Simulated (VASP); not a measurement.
Ru6C, 7 atoms in the cell. The cell holds a slab with vacuum, 7 atoms: a = 2.674 Å, b = 4.227 Å, c = 20.751 Å, α = 90.00°, β = 90.00°, γ = 90.00°. 

- Program: VASP 6.6.1
- Task: single point
- Functional: LDA
- Potentials or basis: VASP PAW LDA potentials, release 64 (Ru_pv, C)
- Cutoff: 520 eV
- k mesh: 10 × 6 × 1
- Occupations: gaussian, width 0.1 eV
- Spin: no spin polarisation
- Dipole correction: yes
- Further INCAR settings: ALGO = Normal; EDIFF = 1e-06; NBANDS = 53

Potentials or basis: VASP PAW LDA potentials, release 64 (Ru_pv, C).

Command:

```sh
$ cat potpaw_LDA.64/Ru_pv/POTCAR potpaw_LDA.64/C/POTCAR > POTCAR
$ mpirun -np 1 vasp_std > vasp.out
```

Hardware: 1 thread of Intel(R) Xeon(R) Platinum 8375C CPU @ 2.90GHz (Ice Lake) (shared host).

Question: Estimate the wall time of this run.

Answer: Run time: 17 min on 1 thread of Intel(R) Xeon(R) Platinum 8375C CPU @ 2.90GHz (Ice Lake) (shared host), peak memory 0.44 GiB. Counts: scf iterations 34, k points 32.
